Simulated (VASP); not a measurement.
# Rb2V2HBr6 (a cell with a defect) in VASP: single point with PBE

Aim: the single point of Rb2V2HBr6 (a cell with a defect) with PBE.

Program: VASP 6.6.1. These are calculated values, not measurements. Logs are shortened: lines on timing, memory, paths and dates and some standing lists are left out, and cuts for length are marked.

**1. The cell of the first run**

The cell holds a defect, 11 atoms: a = 7.542 Å, b = 7.454 Å, c = 6.371 Å, α = 89.90°, β = 90.53°, γ = 120.04°.

**2. Single point, PBE**

File POSCAR:

```
Rb2V2HBr6
1.0
    7.5417320000      0.0231710000     -0.0346990000
   -3.7507990000      6.4409960000      0.0065640000
   -0.0294160000     -0.0105570000      6.3705660000
V Rb Br H
2 2 6 1
Direct
    0.0071950000      0.9894580000      0.9959540000
    0.9660590000      0.9860160000      0.5065210000
    0.3486250000      0.6600510000      0.7592640000
    0.6767800000      0.3373150000      0.2526220000
    0.1971480000      0.3402560000      0.2352250000
    0.8314400000      0.1646030000      0.7510740000
    0.6533600000      0.8426290000      0.2515080000
    0.8392910000      0.6405080000      0.7466210000
    0.1497510000      0.8353570000      0.2648410000
    0.3249070000      0.1720650000      0.7333490000
    0.6874040000      0.3541640000      0.8509100000
```

File INCAR.step1:

```
SYSTEM = Rb2V2HBr6
ALGO = Normal
EDIFF = 1E-6
ENCUT = 400
GGA = PE
GGA_COMPAT = .FALSE.
ISIF = 2
ISMEAR = -1
LASPH = .TRUE.
LCHARG = .TRUE.
LMAXMIX = 4
LORBIT = 11
LREAL = .FALSE.
LWAVE = .FALSE.
NBANDS = 54
NEDOS = 2001
NELM = 120
PREC = Accurate
SIGMA = 0.1
```

File KPOINTS.step1:

```
k-points
0
G
  3 3 3
  0 0 0
```

File INCAR.step2:

```
SYSTEM = Rb2V2HBr6
ALGO = Normal
EDIFF = 1E-6
ENCUT = 400
GGA = PE
GGA_COMPAT = .FALSE.
ICHARG = 11
ISIF = 2
ISMEAR = -5
LASPH = .TRUE.
LCHARG = .FALSE.
LMAXMIX = 4
LORBIT = 11
LREAL = .FALSE.
LWAVE = .FALSE.
NBANDS = 54
NEDOS = 1001
NELM = 120
PREC = Accurate
SIGMA = 0.1
```

File KPOINTS.step2:

```
k-points
0
G
  5 5 5
  0 0 0
```

Potentials or basis: VASP PAW PBE potentials, release 64 (V_sv, Rb_sv, Br, H).

Command:

```
> cat potpaw_PBE.64/V_sv/POTCAR potpaw_PBE.64/Rb_sv/POTCAR potpaw_PBE.64/Br/POTCAR potpaw_PBE.64/H/POTCAR > POTCAR
> cp INCAR.step1 INCAR
> cp KPOINTS.step1 KPOINTS
> mpirun -np 1 vasp_std > vasp.out
> cp INCAR.step2 INCAR
> cp KPOINTS.step2 KPOINTS
> mpirun -np 1 vasp_std > vasp.out
```

OUTCAR:

```text
SYSTEM = Rb2V2HBr6
   EDIFF = 1E-6
   ENCUT = 400
   GGA = PE
   ICHARG = 11
   ISIF = 2
   ISMEAR = -5
   LASPH = .TRUE.
   LORBIT = 11
   LREAL = .FALSE.
   NELM = 120
   PREC = Accurate

 ion  position               nearest neighbor table
   1  0.007  0.989  0.996-   9 2.57  10 2.68   5 2.73   8 2.75   6 2.75   7 2.85
   2  0.966  0.986  0.507-   6 2.57   7 2.60   9 2.67   8 2.73  10 2.74   3 4.36
   3  0.349  0.660  0.759-  10 3.56   5 3.67   6 3.70   7 3.70   8 3.77   8 3.78   6 3.80   7 3.82
                            10 3.91   5 3.92   9 3.97   9 4.05   2 4.36   4 5.25   4 5.34   4 5.38
   4  0.677  0.337  0.253-  11 2.56   7 3.60   5 3.63   9 3.64   8 3.70   8 3.78   6 3.81  10 3.85
                             6 3.85   7 3.86   9 3.86   5 3.92  10 4.01   3 5.25   3 5.34   3 5.38
   5  0.197  0.340  0.235-   1 2.73   4 3.63   3 3.67   4 3.92   3 3.92
   6  0.831  0.165  0.751-   2 2.57   1 2.75   3 3.70   3 3.80   4 3.81   4 3.85
   7  0.653  0.843  0.252-   2 2.60   1 2.85   4 3.60   3 3.70   3 3.82   4 3.86
   8  0.839  0.641  0.747-   2 2.73   1 2.75   4 3.70   3 3.77   3 3.78   4 3.78
   9  0.150  0.835  0.265-   1 2.57   2 2.67   4 3.64   4 3.86   3 3.97   3 4.05
  10  0.325  0.172  0.733-   1 2.68   2 2.74   3 3.56   4 3.85   3 3.91   4 4.01
  11  0.687  0.354  0.851-   4 2.56

  LATTYP: Found a triclinic cell.
 ALAT       =     7.4535203559
 B/A-ratio  =     1.9334634867
 C/A-ratio  =     2.4488693782
 COS(alpha) =     0.0004631239
 COS(beta)  =     0.6164183290
 COS(gamma) =     0.7716653548

  Lattice vectors:

 A1 = (   3.7507990000,  -6.4409960000,  -0.0065640000)
 A2 = (  -0.0695500000, -12.9157200000,   6.3921370000)
 A3 = (  11.3513630000,  -6.3967110000, -12.7823950000)

Analysis of symmetry for initial positions (statically):
=====================================================================
 Subroutine PRICEL returns:
 Original cell was already a primitive cell.

 Routine SETGRP: Setting up the symmetry group for a
 triclinic supercell.

 Subroutine GETGRP returns: Found  1 space group operations
 (whereof  1 operations were pure point group operations)
 out of a pool of  2 trial point group operations.

The static configuration has the point symmetry C_1 .

Analysis of symmetry for dynamics (positions and initial velocities):
=====================================================================
 Subroutine PRICEL returns:
 Original cell was already a primitive cell.
[... 152 lines left out ...]
   LORBIT       =     11    0 simple, 1 ext, 2 COOP (PROOUT), +10 PAW based schemes
   GGA     = PE    functional components
   LHFCALC =     F    Hartree Fock is set to
   AEXX    =    0.0000 exact exchange contribution
   IVDW    =     0    specifies the selected vdW correction
   LEPSILON=     F    determine dielectric tensor
   LRPA    =     F    only Hartree local field effects (RPA)
 non-spin polarized calculation
 Fermi weights with tetrahedron method with Bloechl corrections
  energy-cutoff  :      400.00
  volume of cell :      310.00
 maximum number of plane-waves:      5661
 NGX is ok and might be reduce to    50

 number of electron      86.9999983 magnetization

 Free energy of the ion-electron system (eV)
  ---------------------------------------------------
  ext. energy  EPLUGINS =         0.00000000
  ---------------------------------------------------
  free energy    TOTEN  =       -39.95126630 eV

  energy without entropy =      -39.95126630  energy(sigma->0) =      -39.95126630

 E-fermi :   3.0381     XC(G=0):  -8.3682

 val. band max:        3.0440581652   @ k =  -0.2000   0.4000   0.0000
 cond. band min:       3.0314061727   @ k =  -0.0000  -0.2000   0.4000
 fundamental gap:     -0.0126519926
 Fermi energy:         3.0380566334

 k-point     1 :       0.0000    0.0000    0.0000
  band No.  band energies     occupation
      1     -61.7409      2.00000
      2     -61.6936      2.00000
      3     -35.6621      2.00000
      4     -35.6490      2.00000
      5     -35.6182      2.00000
      6     -35.5974      2.00000
[... 1357 lines left out ...]
     53       6.7093      0.00000
     54       6.8530      0.00000

 [... further k-points ...]

------------------------ aborting loop because EDIFF is reached ----------------------------------------

  FORCE on cell =-STRESS in cart. coord.  units (eV):
  Direction    XX          YY          ZZ          XY          YZ          ZX
  --------------------------------------------------------------------------------------
  -------------------------------------------------------------------------------------
  Total       -3.6887749     -2.9786775    -10.1204118     -1.0408908      0.3562066     -0.0051175
  in kB      -19.0644674    -15.3945148    -52.3046994     -5.3795718      1.8409607     -0.0264484
  external PRESSURE =     -28.9212272 kB  Pullay stress =       0.0000000 kB

 VOLUME and BASIS-vectors are now :
 -----------------------------------------------------------------------------
  energy-cutoff  :      400.00
  volume of cell :      310.00
      direct lattice vectors                 reciprocal lattice vectors
     7.541732000  0.023171000 -0.034699000     0.132362124  0.077077966  0.000738910
    -3.750799000  6.440996000  0.006564000    -0.000474980  0.154978636  0.000254630
    -0.029416000 -0.010557000  6.370566000     0.000721435  0.000260141  0.156975686

 POSITION                                       TOTAL-FORCE (eV/Angst)
 -----------------------------------------------------------------------------------
     -3.68629      6.36275      6.35104        -0.375479      0.218761     -0.799749
      3.57251      6.36796      3.19978         0.713312      0.291416      0.525430
      0.13118      4.25145      4.82918        -0.083246      0.011976     -0.001379
      3.83146      2.18566      1.58808        -0.038069     -0.037315      0.181159
      0.20369      2.19367      1.49391        -0.308000     -0.874919     -0.051216
      5.63101      1.07154      4.75700         0.621372     -0.367126      0.081764
      1.75954      5.43985      1.58511         0.608847      0.190644     -0.149106
      3.90533      4.13707      4.73148        -0.000920      1.053943      0.101250
     -2.01166      5.38121      1.68747        -0.314684      0.147545     -0.146719
      1.78341      1.10806      4.66170        -0.643179     -0.631163      0.221033
      3.83079      2.28811      5.39925        -0.179954     -0.003762      0.037532
 -----------------------------------------------------------------------------------
    total drift:                               -0.015164     -0.022520      0.046173

  FREE ENERGIE OF THE ION-ELECTRON SYSTEM (eV)
  ---------------------------------------------------
  free  energy   TOTEN  =       -39.9512663022 eV

  energy  without entropy=      -39.9512663022  energy(sigma->0) =      -39.95126630

 total charge

# of ion       s       p       d       tot
------------------------------------------
    1        2.147   6.083   3.184  11.414
    2        2.165   6.093   2.811  11.069
    3        1.935   5.355   0.014   7.304
    4        1.939   5.352   0.022   7.312
    5        1.608   3.241   0.013   4.862
    6        1.619   3.222   0.032   4.872
    7        1.607   3.249   0.017   4.873
    8        1.628   3.170   0.043   4.841
    9        1.608   3.254   0.022   4.884
   10        1.615   3.220   0.023   4.859
   11        0.462   0.008   0.000   0.470
--------------------------------------------------
tot         18.332  42.248   6.181  66.761
```

Wall time 24 min (1 thread of Intel Xeon 8259CL, shared host); peak memory 0.71 GiB.

Results:

* Valence electrons inside the program's atomic spheres: V 11.41, 11.07; Rb 7.30, 7.31; Br 4.86, 4.87, 4.84, 4.88 (each value once); H 0.47

Caveat: an odd number of electrons without spin polarisation forces a metal; a magnetic or distorted state may lie lower; the run has no spin polarisation; semilocal functionals often make such compounds metallic where correlation or magnetic order opens a gap, which also shifts bond lengths; tetrahedron occupations give inexact forces and stress in metals.
